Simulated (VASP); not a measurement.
# Co2PdO4 in VASP: single point with PBEsol

Aim: the single point of Co2PdO4 with PBEsol.

Everything below comes from runs of VASP 6.6.1. Logs are shortened: lines on timing, memory, paths and dates and some standing lists are left out, and cuts for length are marked.

## Step 1: The cell of the first run

The cell holds a slab with vacuum, 7 atoms: a = 2.815 Å, b = 2.815 Å, c = 22.781 Å, α = 90.00°, β = 90.00°, γ = 120.00°.

## Step 2: Single point, PBEsol

File INCAR:

```
  ALGO = Normal
  DIPOL = 0.5 0.5 0.500
  EDIFF = 1E-6
  ENCUT = 520
  GGA = PS
  IDIPOL = 3
  ISIF = 2
  ISMEAR = 0
  LASPH = T
  LCHARG = T
  LDIPOL = T
  LELF = T
  LREAL = F
  LVACPOTAV = T
  LVHAR = T
  LWAVE = F
  NBANDS = 35
  NELM = 80
  PREC = Accurate
  SIGMA = 0.1
```

File KPOINTS:

```
k-points
0
Gamma
  12 12 1
```

File POSCAR:

```
Co2PdO4
1.0
    2.8148568970      0.0000000000      0.0000000000
   -1.4074284485      2.4377375808      0.0000000000
    0.0000000000      0.0000000000     22.7808965612
O Co Pd
4 2 1
Direct
    0.0000000000      0.0000000000      0.3316528930
    0.6666666667      0.3333333333      0.4131255246
    0.6666666667      0.3333333333      0.5868742792
    0.3333333333      0.6666666667      0.6683470888
    0.3333333333      0.6666666667      0.3702569627
    0.0000000000      0.0000000000      0.6297433826
    0.6666666667      0.3333333333      0.4999998691
```

Potentials or basis: VASP PAW PBE potentials, release 64 (O, Co, Pd).

On the command line:

```sh
$ cat potpaw_PBE.64/O/POTCAR potpaw_PBE.64/Co/POTCAR potpaw_PBE.64/Pd/POTCAR > POTCAR
$ mpirun -np 1 vasp_std > vasp.out
```

OUTCAR:

```text
EDIFF = 1E-6
   ENCUT = 520
   GGA = PS
   ISIF = 2
   ISMEAR = 0
   LASPH = T
   LREAL = F
   NELM = 80
   PREC = Accurate

 ion  position               nearest neighbor table
   1  0.000  0.000  0.332-   5 1.85   5 1.85   5 1.85
   2  0.667  0.333  0.413-   5 1.90   5 1.90   5 1.90   7 1.98
   3  0.667  0.333  0.587-   6 1.90   6 1.90   6 1.90   7 1.98
   4  0.333  0.667  0.668-   6 1.85   6 1.85   6 1.85
   5  0.333  0.667  0.370-   1 1.85   1 1.85   1 1.85   2 1.90   2 1.90   2 1.90
   6  0.000  0.000  0.630-   4 1.85   4 1.85   4 1.85   3 1.90   3 1.90   3 1.90
   7  0.667  0.333  0.500-   2 1.98   3 1.98

  LATTYP: Found a hexagonal cell.
 ALAT       =     2.8148568970
 C/A-ratio  =     8.0930922583

  Lattice vectors:

 A1 = (   2.8148568970,   0.0000000000,   0.0000000000)
 A2 = (  -1.4074284485,   2.4377375808,   0.0000000000)
 A3 = (   0.0000000000,   0.0000000000,  22.7808965612)

Analysis of symmetry for initial positions (statically):
=====================================================================
 Subroutine PRICEL returns:
 Original cell was already a primitive cell.

 Routine SETGRP: Setting up the symmetry group for a
 hexagonal supercell.

 Subroutine GETGRP returns: Found 12 space group operations
 (whereof  6 operations were pure point group operations)
 out of a pool of 24 trial point group operations.

The static configuration has the point symmetry C_3v.
 The point group associated with its full space group is D_3d.

Analysis of symmetry for dynamics (positions and initial velocities):
=====================================================================
 Subroutine PRICEL returns:
 Original cell was already a primitive cell.

 Routine SETGRP: Setting up the symmetry group for a
 hexagonal supercell.

 Subroutine GETGRP returns: Found 12 space group operations
 (whereof  6 operations were pure point group operations)
 out of a pool of 24 trial point group operations.

The dynamic configuration has the point symmetry C_3v.
 The point group associated with its full space group is D_3d.

 Subroutine INISYM returns: Found 12 space group operations
 (whereof  6 operations are pure point group operations),
 and found     1 'primitive' translations

----------------------------------------------------------------------------------------

                                     Primitive cell

  volume of cell :     156.3198

  direct lattice vectors                    reciprocal lattice vectors
     2.814856897  0.000000000  0.000000000     0.355257847  0.205108213  0.000000000
    -1.407428448  2.437737581  0.000000000     0.000000000  0.410216427  0.000000000
     0.000000000  0.000000000 22.780896561     0.000000000  0.000000000  0.043896429

  length of vectors
     2.814856897  2.814856897 22.780896561     0.410216427  0.410216427  0.043896429

  position of ions in fractional coordinates (direct lattice)
     0.000000000  0.000000000  0.331652893
     0.666666667  0.333333333  0.413125525
     0.666666667  0.333333333  0.586874279
     0.333333333  0.666666667  0.668347089
     0.333333333  0.666666667  0.370256963
     0.000000000  0.000000000  0.629743383
     0.666666667  0.333333333  0.499999869

  ion indices of the primitive-cell ions
   primitive index   ion index
                 1           1
                 2           2
                 3           3
                 4           4
                 5           5
                 6           6
                 7           7

----------------------------------------------------------------------------------------

 KPOINTS: k-points

Automatic generation of k-mesh.
 Grid dimensions read from file:
 generate k-points for:   12   12    1

 Generating k-lattice:

  Cartesian coordinates                     Fractional coordinates (reciprocal lattice)
     0.029604821  0.017092351  0.000000000     0.083333333 -0.000000000  0.000000000
     0.000000000  0.034184702  0.000000000     0.000000000  0.083333333  0.000000000
     0.000000000  0.000000000  0.043896429     0.000000000  0.000000000  1.000000000

  Length of vectors
     0.034184702  0.034184702  0.043896429

  Shift w.r.t. Gamma in fractional coordinates (k-lattice)
     0.000000000  0.000000000  0.000000000

 Subroutine IBZKPT returns following result:
 ===========================================

 Found     19 irreducible k-points:

 Following reciprocal coordinates:
            Coordinates               Weight
  0.000000  0.000000  0.000000      1.000000
  0.083333  0.000000  0.000000      6.000000
  0.166667  0.000000  0.000000      6.000000
  0.250000 -0.000000  0.000000      6.000000
  0.333333  0.000000  0.000000      6.000000
  0.416667  0.000000  0.000000      6.000000
[... 11 lines left out ...]
  0.333333  0.250000  0.000000     12.000000
  0.333333  0.333333  0.000000      2.000000
   k-points           NKPTS =     19   k-points in BZ     NKDIM =     19   number of bands    NBANDS=     35
   number of dos      NEDOS =    301   number of ions     NIONS =      7
   total plane-waves  NPLWV = 103680
   dimension x,y,z NGX =    24 NGY =   24 NGZ =  180
   dimension x,y,z NGXF=    48 NGYF=   48 NGZF=  360
   ions per type =               4   2   1
   NGX,Y,Z   is equivalent  to a cutoff of  14.17, 14.17, 13.14 a.u.
   NGXF,Y,Z  is equivalent  to a cutoff of  28.35, 28.35, 26.27 a.u.
 SYSTEM =  unknown system
   PREC   = accura    normal or accurate (medium, high low for compatibility)
   ISTART =      0    job   : 0-new  1-cont  2-samecut
   ICHARG =      2    charge: 1-file 2-atom 10-const
   ISPIN  =      1    spin polarized calculation?
   LNONCOLLINEAR =      F non collinear calculations
   LSORBIT =      F    spin-orbit coupling
   LASPH  =      T    aspherical Exc in radial PAW
   ENCUT  =  520.0 eV  38.22 Ry    6.18 a.u.   5.23  5.23 42.36*2*pi/ulx,y,z
   NELM   =     80;   NELMIN=  2; NELMDL= -5     # of ELM steps
   EDIFF  = 0.1E-05   stopping-criterion for ELM
   LREAL  =      F    real-space projection
   EDIFFG = 0.1E-04   stopping-criterion for IOM
   NSW    =      0    number of steps for IOM
   IBRION =     -1    ionic relax: 0-MD 1-quasi-New 2-CG
   NFREE  =      0    steps in history (QN), initial steepest desc. (CG)
   ISIF   =      2    stress and relaxation
   ISYM   =      2    0-nonsym 1-usesym 2-fastsym
   POTIM  = 0.5000    time-step for ionic-motion
   TEBEG  =    0.0;   TEEND  =   0.0 temperature during run
   PSTRESS=    0.0 pullay stress
   NELECT =      52.0000    total number of electrons
   NUPDOWN=      -1.0000    fix difference up-down
   EMIN   =  10.00;   EMAX   =-10.00  energy-range for DOS
   EFERMI =   0.00;   METHOD = LEGACY
   ISMEAR =     0;   SIGMA  =   0.10  broadening in eV -4-tet -1-fermi 0-gaus
   EFERMI_NEDOS =   21; number of points for ismear=-14 and -15
   IALGO  =     38    algorithm
   IMIX   =      4    mixing-type and parameters
     AMIX     =   0.40;   BMIX     =  1.00
     AMIX_MAG =   1.60;   BMIX_MAG =  1.00
  volume/ion in A,a.u.               =      22.33       150.70
  Fermi-wavevector in a.u.,A,eV,Ry     =   1.134326  2.143565 17.506557  1.286696
  Thomas-Fermi vector in A             =   2.271030
   LORBIT       =      0    0 simple, 1 ext, 2 COOP (PROOUT), +10 PAW based schemes
   GGA     = PS    functional components
   LHFCALC =     F    Hartree Fock is set to
   AEXX    =    0.0000 exact exchange contribution
   IVDW    =     0    specifies the selected vdW correction
   LEPSILON=     F    determine dielectric tensor
   LRPA    =     F    only Hartree local field effects (RPA)
 non-spin polarized calculation
 Gauss-broadening in eV      SIGMA  =   0.10
  energy-cutoff  :      520.00
  volume of cell :      156.32
 maximum number of plane-waves:      4244
 NGX is ok and might be reduce to    24

 dipolmoment           0.000000      0.000000     -0.000000 electrons x Angstroem

 number of electron      52.0000003 magnetization

 dipolmoment           0.000000      0.000000      0.000013 electrons x Angstroem

 Free energy of the ion-electron system (eV)
  ---------------------------------------------------
  ext. energy  EPLUGINS =         0.00000000
  ---------------------------------------------------
  free energy    TOTEN  =       -48.70690621 eV

  energy without entropy =      -48.67447698  energy(sigma->0) =      -48.69069160

 E-fermi :  -1.2818     XC(G=0):  -5.8570

 val. band max:       -1.2975772478   @ k =   0.1667   0.1667   0.0000
 cond. band min:      -1.2786613259   @ k =   0.0000   0.0000   0.0000
 fundamental gap:      0.0189159219
 Fermi energy:        -1.2817735662

 k-point     1 :       0.0000    0.0000    0.0000
  band No.  band energies     occupation
      1     -21.8331      2.00000
      2     -21.7017      2.00000
      3     -19.5037      2.00000
      4     -19.3900      2.00000
      5      -8.9429      2.00000
      6      -7.8941      2.00000
[... 27 lines left out ...]
     34       5.6244      0.00000
     35       5.8265      0.00000

 k-point     2 :       0.0833    0.0000    0.0000
  band No.  band energies     occupation
      1     -21.7492      2.00000
      2     -21.6157      2.00000
      3     -19.4977      2.00000
      4     -19.3887      2.00000
      5      -8.9233      2.00000
      6      -7.8830      2.00000
[... 27 lines left out ...]
     34       5.8016      0.00000
     35       6.0171      0.00000

 k-point     3 :       0.1667    0.0000    0.0000
  band No.  band energies     occupation
      1     -21.5129      2.00000
      2     -21.3724      2.00000
      3     -19.4825      2.00000
      4     -19.3867      2.00000
      5      -8.8835      2.00000
      6      -7.9420      2.00000
[... 27 lines left out ...]
     34       6.3206      0.00000
     35       6.5667      0.00000
[... 533 lines left out ...]
 k-point    18 :       0.3333    0.2500    0.0000
  band No.  band energies     occupation
      1     -20.3342      2.00000
      2     -20.1155      2.00000
      3     -19.3392      2.00000
      4     -19.3371      2.00000
      5      -8.4928      2.00000
      6      -8.2616      2.00000
[... 27 lines left out ...]
     34      10.0998      0.00000
     35      11.1871      0.00000

 k-point    19 :       0.3333    0.3333    0.0000
  band No.  band energies     occupation
      1     -20.2978      2.00000
      2     -20.0773      2.00000
      3     -19.3154      2.00000
      4     -19.3150      2.00000
      5      -8.3669      2.00000
      6      -8.0584      2.00000
[... 27 lines left out ...]
     34       9.5141      0.00000
     35      11.9219      0.00000

------------------------ aborting loop because EDIFF is reached ----------------------------------------

  FORCE on cell =-STRESS in cart. coord.  units (eV):
  Direction    XX          YY          ZZ          XY          YZ          ZX
  --------------------------------------------------------------------------------------
  -------------------------------------------------------------------------------------
  Total       -0.7241452     -0.7241452     -0.0217261     -0.0000000      0.0000000      0.0000000
  in kB       -7.4220204     -7.4220204     -0.2226783     -0.0000000      0.0000000      0.0000000
  external PRESSURE =      -5.0222397 kB  Pullay stress =       0.0000000 kB

 VOLUME and BASIS-vectors are now :
 -----------------------------------------------------------------------------
  energy-cutoff  :      520.00
  volume of cell :      156.32
      direct lattice vectors                 reciprocal lattice vectors
     2.814856897  0.000000000  0.000000000     0.355257847  0.205108213  0.000000000
    -1.407428448  2.437737581  0.000000000     0.000000000  0.410216427  0.000000000
     0.000000000  0.000000000 22.780896561     0.000000000  0.000000000  0.043896429

 POSITION                                       TOTAL-FORCE (eV/Angst)
 -----------------------------------------------------------------------------------
      0.00000      0.00000      7.55535         0.000000     -0.000000     -0.037308
      1.40743      0.81258      9.41137         0.000000      0.000000      0.040460
      1.40743      0.81258     13.36952        -0.000000     -0.000000     -0.040460
     -0.00000      1.62516     15.22555        -0.000000      0.000000      0.037308
     -0.00000      1.62516      8.43479        -0.000000      0.000000      0.006970
      0.00000      0.00000     14.34612         0.000000      0.000000     -0.006970
      1.40743      0.81258     11.39045         0.000000      0.000000     -0.000000
 -----------------------------------------------------------------------------------
    total drift:                               -0.000000      0.000000      0.005827

  FREE ENERGIE OF THE ION-ELECTRON SYSTEM (eV)
  ---------------------------------------------------
  free  energy   TOTEN  =       -48.7069062119 eV

  energy  without entropy=      -48.6744769848  energy(sigma->0) =      -48.69069160

 vacuum level on the upper side and lower side of the slab         6.048         6.047
```

Wall time 2 min (1 thread of Intel Xeon 6975P-C (Granite Rapids), shared host); peak memory 0.36 GiB.

Results:

| Quantity | Value |
| --- | --- |
| Free energy | -48.7069 eV |
| Largest force | 0.040 eV/Å |
| Band gap on the k mesh | zero (bands 26 and 27 overlap by 0.28 eV) |

Forces on the atoms (eV/Å):
```
O    0.000  0.000 -0.037
O    0.000  0.000  0.040
O    0.000  0.000 -0.040
O    0.000  0.000  0.037
Co   0.000  0.000  0.007
Co   0.000  0.000 -0.007
Pd   0.000  0.000  0.000
```

Caveat: the PAW data sets were made with another functional, which shifts forces and pressure a little; the run has no spin polarisation; semilocal functionals often make such compounds metallic where correlation or magnetic order opens a gap, which also shifts bond lengths. Spin polarisation is off, so any magnetic state and its effect on volume and gap are missing.
